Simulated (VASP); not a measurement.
## GaMo: relaxation of cell and atoms with PBE

GaMo:

```
Ga Mo
1.0
     3.16063    0.00000    0.00000
    -1.58031    2.73718    0.00000
     0.00000    0.00000    4.32476
Ga Mo
1 1
Direct
  0.33333 0.66667 0.30243
  0.00000 0.00000 0.93978
```

The cell was generated, and may not be a known phase.

```
Program                : VASP 6.6.1
Task                   : relaxation of cell and atoms
Functional             : PBE
Potentials or basis    : VASP PAW PBE potentials, release 64 (Ga_d, Mo_sv)
Cutoff                 : 600 eV
k mesh                 : 7 × 7 × 5
Occupations            : gaussian, width 0.2 eV
Spin                   : no spin polarisation
Dipole correction      : no
Further INCAR settings : ALGO = Normal; EDIFF = 1e-06; IBRION = 2; EDIFFG = -0.08; NSW = 36; ISIF = 3
```

- Relaxed volume: 15.65 Å³/atom
- Relaxed cell: a = 2.883 Å, b = 2.883 Å, c = 4.349 Å, α = 90.00°, β = 90.00°, γ = 120.00°
- Space group after relaxing (to 0.1 Å): P-6m2 (No. 187)
- Energy gained by relaxing: 945.2 meV/atom
- Ionic steps: 9
- Pressure after relaxing: 0.5 GPa
- Largest force after relaxing: 0.047 eV/Å
- Band gap on the k mesh: zero (an odd number of electrons rules out a gap without spin polarisation)

Forces in eV/Å, atoms in the order of the input:
```
Ga   0.000  0.000 -0.047
Mo   0.000  0.000  0.047
```

Stress tensor (GPa, compression positive):
```
0.50 0.00 0.00
0.00 0.50 0.00
0.00 0.00 0.60
```

Step by step:
```tsv
step	energy change (eV)	largest force (eV/Å)	pressure (GPa)	volume (Å³)
1	0.0000	4.9818	2.00	37.41
2	-1.2310	0.5555	-21.96	38.63
3	-1.2365	0.4014	-22.36	38.70
4	-1.6312	2.3832	12.02	30.08
5	-1.8182	0.9005	-5.75	32.67
6	-1.8868	0.1335	-2.25	31.80
7	-1.8896	0.0771	-1.16	31.60
8	-1.8895	0.0539	-1.29	31.62
9	-1.8904	0.0469	0.53	31.30
```

Final structure:
```xyz
2
Lattice="2.8828 0.0000 0.0000 -1.4414 2.4965 0.0000 0.0000 0.0000 4.3491" Properties=species:S:1:pos:R:3 pbc="T T T"
Ga    0.0000    1.6644    1.6160
Mo    0.0000    0.0000    3.7864
```

Levels at points of the mesh, in eV from the Fermi level:
```csv
k point,band 11,band 12,band 13,band 14,band 15,band 16
"(0.00, 0.00, 0.00)",-3.78,-1.46,-0.54,-0.54,1.66,1.66
```

It took 120 s on 1 thread of Intel Xeon 8481C (shared host), peak memory 0.2 GiB.

Caveat: the volume moved by over 15 % at a fixed basis, so the end points are rough; the relaxation stopped at a loose force limit of 0.08 eV/Å, so its end isn't a converged minimum.
